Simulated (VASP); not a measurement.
# Ta3H in VASP: a series of runs

Ta3H is run at these levels: LDA; tasks: single point.

Everything below comes from runs of VASP 6.6.1. Logs are shortened: lines on timing, memory, paths and dates and some standing lists are left out, and cuts for length are marked.

**1. The cell of the first run**

The cell holds a slab with vacuum, 8 atoms: a = 4.600 Å, b = 4.600 Å, c = 22.402 Å, α = 90.00°, β = 90.00°, γ = 120.00°.

**2. Single point, LDA**

Contents of INCAR:

```
PREC = Accurate ; ENCUT = 520
EDIFF = 1E-7 ; ISMEAR = 0
SIGMA = 0.1 ; LREAL = F
LASPH = T ; NELM = 80
ALGO = Normal ; ISIF = 2
LWAVE = F ; LCHARG = F
LDIPOL = T ; IDIPOL = 3
DIPOL = 0.5 0.5 0.323 ; NBANDS = 44
```

Contents of KPOINTS:

```
Automatic mesh
0
Gamma
  6 6 1
```

Contents of POSCAR:

```
Ta3H
1.0
    4.6002247492      0.0000000000      0.0000000000
   -2.3001123746      3.9839114959      0.0000000000
    0.0000000000      0.0000000000     22.4017722044
Ta H
6 2
Direct
    0.6666666667      0.3333333333      0.1785573018
    0.3333333333      0.6666666667      0.2204743848
    0.0000000000      0.0000000000      0.2623914678
    0.6666666667      0.3333333333      0.3016814391
    0.3333333333      0.6666666667      0.3385386112
    0.0000000000      0.0000000000      0.3750494438
    0.0904104196      0.6666666667      0.4522754768
    0.5762562471      0.6666666667      0.4522754768
```

Potentials or basis: VASP PAW LDA potentials, release 64 (Ta_pv, H).

The run is started by

```console
> cat potpaw_LDA.64/Ta_pv/POTCAR potpaw_LDA.64/H/POTCAR > POTCAR
> mpirun -np 1 vasp_std > vasp.out
```

OUTCAR:

```text
PREC = Accurate
   ENCUT = 520
   EDIFF = 1E-7
   ISMEAR = 0
   LREAL = F
   LASPH = T
   NELM = 80
   ISIF = 2

 ion  position               nearest neighbor table
   1  0.667  0.333  0.179-   4 2.76   2 2.82   2 2.82   2 2.82   3 3.25   3 3.25   3 3.25
   2  0.333  0.667  0.220-   5 2.64   1 2.82   3 2.82   1 2.82   3 2.82   3 2.82   1 2.82   4 3.22
                             4 3.22   4 3.22
   3  0.000  0.000  0.262-   6 2.52   4 2.80   4 2.80   4 2.80   2 2.82   2 2.82   2 2.82   5 3.16
                             5 3.16   5 3.16   1 3.25   1 3.25   1 3.25
   4  0.667  0.333  0.302-   1 2.76   5 2.78   5 2.78   5 2.78   3 2.80   3 2.80   3 2.80   6 3.12
                             6 3.12   6 3.12   2 3.22   2 3.22   2 3.22
   5  0.333  0.667  0.339-   2 2.64   6 2.78   6 2.78   6 2.78   4 2.78   4 2.78   4 2.78   3 3.16
                             3 3.16   3 3.16
   6  0.000  0.000  0.375-   3 2.52   5 2.78   5 2.78   5 2.78   4 3.12   4 3.12   4 3.12
   7  0.090  0.667  0.452-
   8  0.576  0.667  0.452-

  LATTYP: Found a hexagonal cell.
 ALAT       =     4.6002247492
 C/A-ratio  =     4.8697125523

  Lattice vectors:

 A1 = (   4.6002247492,   0.0000000000,   0.0000000000)
 A2 = (  -2.3001123746,   3.9839114959,   0.0000000000)
 A3 = (   0.0000000000,   0.0000000000,  22.4017722044)

Analysis of symmetry for initial positions (statically):
=====================================================================
 Subroutine PRICEL returns:
 Original cell was already a primitive cell.

 Routine SETGRP: Setting up the symmetry group for a
 hexagonal supercell.

 Subroutine GETGRP returns: Found  2 space group operations
 (whereof  2 operations were pure point group operations)
 out of a pool of 24 trial point group operations.

The static configuration has the point symmetry C_1h.

Analysis of symmetry for dynamics (positions and initial velocities):
=====================================================================
 Subroutine PRICEL returns:
 Original cell was already a primitive cell.

 Routine SETGRP: Setting up the symmetry group for a
 hexagonal supercell.

 Subroutine GETGRP returns: Found  2 space group operations
 (whereof  2 operations were pure point group operations)
 out of a pool of 24 trial point group operations.

The dynamic configuration has the point symmetry C_1h.

 Subroutine INISYM returns: Found  2 space group operations
 (whereof  2 operations are pure point group operations),
 and found     1 'primitive' translations

----------------------------------------------------------------------------------------

                                     Primitive cell

  volume of cell :     410.5548

  direct lattice vectors                    reciprocal lattice vectors
     4.600224749  0.000000000  0.000000000     0.217380683  0.125504796  0.000000000
    -2.300112375  3.983911496  0.000000000     0.000000000  0.251009592  0.000000000
     0.000000000  0.000000000 22.401772204     0.000000000  0.000000000  0.044639325

  length of vectors
     4.600224749  4.600224749 22.401772204     0.251009592  0.251009592  0.044639325

  position of ions in fractional coordinates (direct lattice)
     0.666666667  0.333333333  0.178557302
     0.333333333  0.666666667  0.220474385
     0.000000000  0.000000000  0.262391468
     0.666666667  0.333333333  0.301681439
     0.333333333  0.666666667  0.338538611
     0.000000000  0.000000000  0.375049444
     0.090410420  0.666666667  0.452275477
     0.576256247  0.666666667  0.452275477

  ion indices of the primitive-cell ions
   primitive index   ion index
                 1           1
                 2           2
                 3           3
                 4           4
                 5           5
                 6           6
                 7           7
                 8           8

----------------------------------------------------------------------------------------

 KPOINTS: Automatic mesh

Automatic generation of k-mesh.
 Grid dimensions read from file:
 generate k-points for:    6    6    1

 Generating k-lattice:

  Cartesian coordinates                     Fractional coordinates (reciprocal lattice)
     0.036230114  0.020917466  0.000000000     0.166666667  0.000000000  0.000000000
     0.000000000  0.041834932  0.000000000     0.000000000  0.166666667  0.000000000
     0.000000000  0.000000000  0.044639325     0.000000000  0.000000000  1.000000000

  Length of vectors
     0.041834932  0.041834932  0.044639325

  Shift w.r.t. Gamma in fractional coordinates (k-lattice)
     0.000000000  0.000000000  0.000000000

 Subroutine IBZKPT returns following result:
 ===========================================

 Found     13 irreducible k-points:

 Following reciprocal coordinates:
            Coordinates               Weight
  0.000000  0.000000  0.000000      1.000000
  0.166667  0.000000  0.000000      4.000000
  0.000000  0.166667  0.000000      2.000000
  0.333333  0.000000  0.000000      4.000000
  0.000000  0.333333  0.000000      2.000000
  0.500000  0.000000  0.000000      2.000000
  0.000000  0.500000  0.000000      1.000000
  0.166667  0.166667  0.000000      4.000000
 -0.333333  0.166667  0.000000      2.000000
  0.333333  0.166667  0.000000      4.000000
 -0.166667  0.500000  0.000000      4.000000
  0.500000  0.333333  0.000000      4.000000
  0.333333  0.333333  0.000000      2.000000
   k-points           NKPTS =     13   k-points in BZ     NKDIM =     13   number of bands    NBANDS=     44
   number of dos      NEDOS =    301   number of ions     NIONS =      8
   total plane-waves  NPLWV = 217728
   dimension x,y,z NGX =    36 NGY =   36 NGZ =  168
   dimension x,y,z NGXF=    72 NGYF=   72 NGZF=  336
   ions per type =               6   2
   NGX,Y,Z   is equivalent  to a cutoff of  13.01, 13.01, 12.47 a.u.
   NGXF,Y,Z  is equivalent  to a cutoff of  26.02, 26.02, 24.93 a.u.
 SYSTEM =  unknown system
   PREC   = accura    normal or accurate (medium, high low for compatibility)
   ISTART =      0    job   : 0-new  1-cont  2-samecut
   ICHARG =      2    charge: 1-file 2-atom 10-const
   ISPIN  =      1    spin polarized calculation?
   LNONCOLLINEAR =      F non collinear calculations
   LSORBIT =      F    spin-orbit coupling
   LASPH  =      T    aspherical Exc in radial PAW
   ENCUT  =  520.0 eV  38.22 Ry    6.18 a.u.   8.55  8.55 41.65*2*pi/ulx,y,z
   NELM   =     80;   NELMIN=  2; NELMDL= -5     # of ELM steps
   EDIFF  = 0.1E-06   stopping-criterion for ELM
   LREAL  =      F    real-space projection
   EDIFFG = 0.1E-05   stopping-criterion for IOM
   NSW    =      0    number of steps for IOM
   IBRION =     -1    ionic relax: 0-MD 1-quasi-New 2-CG
   NFREE  =      0    steps in history (QN), initial steepest desc. (CG)
   ISIF   =      2    stress and relaxation
   ISYM   =      2    0-nonsym 1-usesym 2-fastsym
   POTIM  = 0.5000    time-step for ionic-motion
   TEBEG  =    0.0;   TEEND  =   0.0 temperature during run
   PSTRESS=    0.0 pullay stress
   NELECT =      68.0000    total number of electrons
   NUPDOWN=      -1.0000    fix difference up-down
   EMIN   =  10.00;   EMAX   =-10.00  energy-range for DOS
   EFERMI =   0.00;   METHOD = LEGACY
   ISMEAR =     0;   SIGMA  =   0.10  broadening in eV -4-tet -1-fermi 0-gaus
   EFERMI_NEDOS =   21; number of points for ismear=-14 and -15
   IALGO  =     38    algorithm
   IMIX   =      4    mixing-type and parameters
     AMIX     =   0.40;   BMIX     =  1.00
     AMIX_MAG =   1.60;   BMIX_MAG =  1.00
  volume/ion in A,a.u.               =      51.32       346.32
  Fermi-wavevector in a.u.,A,eV,Ry     =   0.899057  1.698972 10.997647  0.808304
  Thomas-Fermi vector in A             =   2.021844
   LORBIT       =      0    0 simple, 1 ext, 2 COOP (PROOUT), +10 PAW based schemes
   GGA     = CA    functional components
   LHFCALC =     F    Hartree Fock is set to
   AEXX    =    0.0000 exact exchange contribution
   IVDW    =     0    specifies the selected vdW correction
   LEPSILON=     F    determine dielectric tensor
   LRPA    =     F    only Hartree local field effects (RPA)
 non-spin polarized calculation
 Gauss-broadening in eV      SIGMA  =   0.10
  energy-cutoff  :      520.00
  volume of cell :      410.55
 maximum number of plane-waves:     11105
 NGX is ok and might be reduce to    36

 dipolmoment           0.000000      0.000000     -0.075222 electrons x Angstroem

 number of electron      68.0000005 magnetization

 dipolmoment           0.000000      0.000000      0.204265 electrons x Angstroem

 Free energy of the ion-electron system (eV)
  ---------------------------------------------------
  ext. energy  EPLUGINS =         0.00000000
  ---------------------------------------------------
  free energy    TOTEN  =       -75.05097145 eV

  energy without entropy =      -75.00894743  energy(sigma->0) =      -75.02995944

 E-fermi :  -1.9334     XC(G=0):  -4.5918

 val. band max:       -1.9674638404   @ k =   0.0000   0.5000   0.0000
 cond. band min:      -1.8942036012   @ k =   0.5000   0.3333   0.0000
 fundamental gap:      0.0732602392
 Fermi energy:        -1.9334357044

 k-point     1 :       0.0000    0.0000    0.0000
  band No.  band energies     occupation
      1     -36.4324      2.00000
      2     -36.3547      2.00000
      3     -36.1531      2.00000
      4     -36.1424      2.00000
      5     -36.0193      2.00000
      6     -36.0104      2.00000
[... 36 lines left out ...]
     43       1.4807      0.00000
     44       1.8235      0.00000

 k-point     2 :       0.1667    0.0000    0.0000
  band No.  band energies     occupation
      1     -36.4470      2.00000
      2     -36.3695      2.00000
      3     -36.2043      2.00000
      4     -36.1629      2.00000
      5     -36.0870      2.00000
      6     -36.0555      2.00000
[... 36 lines left out ...]
     43       1.3462      0.00000
     44       1.5408      0.00000

 k-point     3 :       0.0000    0.1667    0.0000
  band No.  band energies     occupation
      1     -36.4470      2.00000
      2     -36.3694      2.00000
      3     -36.1982      2.00000
      4     -36.1701      2.00000
      5     -36.0857      2.00000
      6     -36.0523      2.00000
[... 36 lines left out ...]
     43       1.3388      0.00000
     44       1.5475      0.00000

 k-point     4 :       0.3333    0.0000    0.0000
  band No.  band energies     occupation
      1     -36.4827      2.00000
      2     -36.4007      2.00000
      3     -36.3024      2.00000
      4     -36.1434      2.00000
      5     -36.1285      2.00000
      6     -36.0399      2.00000
[... 365 lines left out ...]
     43       0.9517      0.00000
     44       1.1398      0.00000

 k-point    12 :       0.5000    0.3333    0.0000
  band No.  band energies     occupation
      1     -36.4980      2.00000
      2     -36.4286      2.00000
      3     -36.2758      2.00000
      4     -36.1590      2.00000
      5     -36.1182      2.00000
      6     -36.0354      2.00000
[... 36 lines left out ...]
     43       0.7419      0.00000
     44       1.2136      0.00000

 k-point    13 :       0.3333    0.3333    0.0000
  band No.  band energies     occupation
      1     -36.4982      2.00000
      2     -36.4540      2.00000
      3     -36.2055      2.00000
      4     -36.1245      2.00000
      5     -36.1155      2.00000
      6     -36.1118      2.00000
[... 36 lines left out ...]
     43       0.6089      0.00000
     44       0.7505      0.00000

------------------------ aborting loop because EDIFF is reached ----------------------------------------

 vacuum level on the upper side and lower side of the slab       (xc-potential included)         0.900        -1.067

  FORCE on cell =-STRESS in cart. coord.  units (eV):
  Direction    XX          YY          ZZ          XY          YZ          ZX
  --------------------------------------------------------------------------------------
  -------------------------------------------------------------------------------------
  Total       -6.6251117     -5.5554085     -7.2817675      0.0000000      0.8862880      0.0000000
  in kB      -25.8542937    -21.6798101    -28.4168727      0.0000000      3.4587114      0.0000000
  external PRESSURE =     -25.3169921 kB  Pullay stress =       0.0000000 kB

 VOLUME and BASIS-vectors are now :
 -----------------------------------------------------------------------------
  energy-cutoff  :      520.00
  volume of cell :      410.55
      direct lattice vectors                 reciprocal lattice vectors
     4.600224749  0.000000000  0.000000000     0.217380683  0.125504796  0.000000000
    -2.300112375  3.983911496  0.000000000     0.000000000  0.251009592  0.000000000
     0.000000000  0.000000000 22.401772204     0.000000000  0.000000000  0.044639325

 POSITION                                       TOTAL-FORCE (eV/Angst)
 -----------------------------------------------------------------------------------
      2.30011      1.32797      4.00000         0.000000      0.046423      2.019795
     -0.00000      2.65594      4.93902         0.000000      0.147899     -0.645187
      0.00000      0.00000      5.87803         0.000000     -0.011677     -2.482227
      2.30011      1.32797      6.75820        -0.000000     -0.080701     -0.365025
     -0.00000      2.65594      7.58386         0.000000      0.279212      2.174695
      0.00000      0.00000      8.40177         0.000000     -1.345695      2.577815
     -1.11750      2.65594     10.13177        -0.251546      0.482269     -1.639932
      1.11750      2.65594     10.13177         0.251546      0.482269     -1.639932
 -----------------------------------------------------------------------------------
    total drift:                               -0.000000      0.000009      0.000337

  FREE ENERGIE OF THE ION-ELECTRON SYSTEM (eV)
  ---------------------------------------------------
  free  energy   TOTEN  =       -75.0509714499 eV

  energy  without entropy=      -75.0089474330  energy(sigma->0) =      -75.02995944

 vacuum level on the upper side and lower side of the slab         3.794         1.770
```

Wall time 7.1 min (1 thread of Intel Xeon 6975P-C (Granite Rapids), shared host); peak memory 0.47 GiB.

What came out:

```yaml
Free_energy: -75.0510 eV
Largest_force: 2.908 eV/Å
Band_gap_on_the_k_mesh: zero (bands 34 and 35 overlap by 0.17 eV)
```

Forces in eV/Å, atoms in the order of the input:
```
Ta   0.000  0.046  2.020
Ta   0.000  0.148 -0.645
Ta   0.000 -0.012 -2.482
Ta   0.000 -0.081 -0.365
Ta   0.000  0.279  2.175
Ta   0.000 -1.346  2.578
H   -0.252  0.482 -1.640
H    0.252  0.482 -1.640
```

Levels at points of the mesh, in eV from the Fermi level:
```csv
k point,band 30,band 31,band 32,band 33,band 34,band 35,band 36,band 37,band 38,band 39
"(0.00, 0.00, 0.00)",-1.10,-0.91,-0.84,-0.44,-0.32,0.11,0.22,0.27,1.47,1.65
"(0.50, 0.00, 0.00)",-1.42,-0.96,-0.83,-0.58,-0.26,0.05,0.64,0.75,1.21,1.35
"(0.00, 0.50, 0.00)",-1.29,-1.00,-0.86,-0.40,-0.03,0.32,0.35,0.86,1.22,1.39
```

Caveat: spin-orbit coupling is left out, which moves the levels of the heavy elements.

**3. Single point, LDA**

Contents of INCAR:

```
SYSTEM = Ta3H
ALGO = Normal
DIPOL = 0.5 0.5 0.312
EDIFF = 1E-6
ENCUT = 520
GGA = CA
IDIPOL = 3
ISIF = 2
ISMEAR = 0
LASPH = .TRUE.
LCHARG = .TRUE.
LDIPOL = .TRUE.
LELF = .TRUE.
LREAL = .FALSE.
LVACPOTAV = .TRUE.
LVHAR = .TRUE.
LWAVE = .FALSE.
NBANDS = 44
NELM = 100
PREC = Accurate
SIGMA = 0.1
```

Contents of KPOINTS:

```
k-points
0
G
  6 6 1
  0 0 0
```

Changes to POSCAR since step 2:

```diff
@@ -14,3 +14,3 @@
     0.0000000000      0.0000000000      0.3750494438
-    0.0904104196      0.6666666667      0.4522754768
-    0.5762562471      0.6666666667      0.4522754768
+    0.2626846112      0.6666666667      0.4094217243
+    0.4039820555      0.6666666667      0.4094217243
```

Potentials or basis: VASP PAW LDA potentials, release 64 (Ta_pv, H).

The run is started by

```console
> cat potpaw_LDA.64/Ta_pv/POTCAR potpaw_LDA.64/H/POTCAR > POTCAR
> mpirun -np 1 vasp_std > vasp.out
```

It took 6.9 min on 1 thread of Intel Xeon 6975P-C (Granite Rapids), shared host; peak memory 0.47 GiB.

It converged, with:

- Free energy: -75.0199 eV
- Largest force: 9.891 eV/Å
- Band gap on the k mesh: zero (bands 34 and 35 overlap by 0.12 eV)

Forces on the atoms (eV/Å):
```
Ta   0.000  0.030  1.805
Ta   0.000 -0.009 -1.231
Ta   0.000  0.011 -1.685
Ta   0.000 -0.115  0.079
Ta   0.000  0.117 -5.777
Ta   0.000 -0.193  0.071
H   -9.299  0.079  3.369
H    9.299  0.079  3.369
```

Levels at points of the mesh, in eV from the Fermi level:
| k point | band 30 | band 31 | band 32 | band 33 | band 34 | band 35 | band 36 | band 37 | band 38 | band 39 |
| --- | --- | --- | --- | --- | --- | --- | --- | --- | --- | --- |
| (0.00, 0.00, 0.00) | -1.31 | -1.16 | -0.73 | -0.57 | -0.50 | -0.03 | 0.07 | 0.10 | 1.21 | 2.00 |
| (0.50, 0.00, 0.00) | -1.58 | -1.08 | -0.90 | -0.44 | -0.07 | 0.05 | 0.61 | 0.71 | 1.13 | 1.46 |
| (0.00, 0.50, 0.00) | -1.56 | -1.13 | -0.90 | -0.50 | -0.06 | 0.07 | 0.40 | 0.67 | 1.13 | 1.51 |

Caveat: spin-orbit coupling is left out, which moves the levels of the heavy elements.

The gap in the log of VASP goes by the Fermi energy; the results here count the filled bands.